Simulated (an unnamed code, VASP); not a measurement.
Two plane-wave programs on Cu

```xyz
2
Lattice="2.5206 0.0000 0.0000 -1.2603 2.1829 0.0000 0.0000 0.0000 4.1165" Properties=species:S:1:pos:R:3 pbc="T T T"
Cu    0.0000    1.4553    1.0291
Cu    1.2603    0.7276    3.0874
```

Alike in both runs: functional PBEsol; k mesh 18 × 18 × 10; occupations gaussian, width 0.1 eV; no spin polarisation.

The unnamed code relaxed the structure, and its values are those at the end. VASP's run is a single point on that final structure, the one shown.

```csv
,VASP,unnamed code
version,VASP 6.6.1,unnamed code
potentials or method,"VASP PAW PBE potentials, release 64 (Cu_sv_GW)","scalar-relativistic, plane waves, PAW"
plane-wave cutoff (eV),820,420
valence electrons in the cell,38,38
```

```csv
,VASP,unnamed code,unnamed code less VASP
gap on the k mesh at the Fermi level (eV),none,none,-
pressure (GPa),-1.7,0.0,+1.73
```

VASP's potentials were made for PBE, not for PBEsol. A gap of «none» marks a metal or a gap that the smearing closes.

Time and hardware:

- unnamed code: 32 s of wall time on 1 thread of an Arm Neoverse V1, started by `dft run input.yaml --threads 1 --pin off --max-ram 2560MiB --backend cpu --events-out ev --progress --plain --runs-dir out`.

Each time is that of a single run on a host shared with other jobs, which can slow it. The unnamed code's time covers its whole relaxation, of 5 steps. The unnamed code was a development build. These times show the scale of the cost.
